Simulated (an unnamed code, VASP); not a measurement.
# Sn in VASP and in the unnamed code

The input INCAR:

```
SYSTEM = Sn
PREC = Accurate
ENCUT = 400
EDIFF = 1E-8
ISMEAR = -1
SIGMA = 0.05
LREAL = .FALSE.
LASPH = .TRUE.
NELM = 120
ALGO = Normal
ISIF = 2
LWAVE = .FALSE.
LCHARG = .FALSE.
GGA = PE
LEFG = .TRUE.
NBANDS = 21
GGA_COMPAT = .FALSE.
```

KPOINTS

```
Automatic mesh
0
G
  15 15 15
  0 0 0
```

The input POSCAR:

```
Sn
1.0
   -2.9158500000      2.9158500000      1.6383695000
    2.9158500000     -2.9158500000      1.6383695000
    2.9158500000      2.9158500000     -1.6383695000
Sn
2
Direct
    0.0000000000      0.0000000000      0.0000000000
    0.7500000000      0.2500000000      0.5000000000
```

Input for the unnamed code:

```yaml
crystal:
  lattice:
    - [-2.91585, 2.91585, 1.6383695]
    - [2.91585, -2.91585, 1.6383695]
    - [2.91585, 2.91585, -1.6383695]
  atoms:
    - { symbol: Sn, position: [0.0, 0.0, 0.0] }
    - { symbol: Sn, position: [0.75, 0.25, 0.5] }
kpoints:
  mp_grid: { grid: [15, 15, 15] }
scf:
  occupations: { method: fermi_dirac, width: 0.05 }
hamiltonian:
  xc: pbe
  pseudopotentials: { kind: paw }
output:
  forces: true
  stress: true
  eigenvalues: true
  efg: { contact_densities: true }
  write_density: true
  write_potential: true
  elf: true
  volumetric_format: npy
```

Change from the starting cell: zz strain of +3 %, PAW files.

Alike in both runs: task electric field gradients; functional PBE; k mesh 15 × 15 × 15; occupations fermi-dirac, width 0.05 eV; no spin polarisation.

|  | VASP | unnamed code |
| --- | --- | --- |
| version | VASP 6.6.1 | unnamed code |
| potentials or method | VASP PAW PBE potentials, release 64 (Sn_d) | PAW with the unnamed code's default frozen-core files, scalar-relativistic |
| plane-wave cutoff (eV) | 400 | 420 |
| valence electrons in the cell | 28 | 28 |

```tsv
	VASP	unnamed code	unnamed code less VASP
pressure (GPa)	1.0	1.1	+0.07
traceless stress, the component that is largest in VASP (GPa)	-1.45	-1.45	+0.004
size of Vzz on the site where it differs most (V/Å²)	55.3	56.3	+0.93
```

The functional is the same, so the differences come from potentials, cutoffs and numerics.

How long it took:

- unnamed code: 24 s of wall time on 1 thread of an Arm Neoverse V1, started by `dft run input.yaml --threads 1 --pin off --max-ram 3072MiB --backend cpu --events-out ev --progress --plain --runs-dir out`.

Each time is that of a single run on a host shared with other jobs, which can slow it. A time includes anything else that the run computed. The unnamed code was a development build.
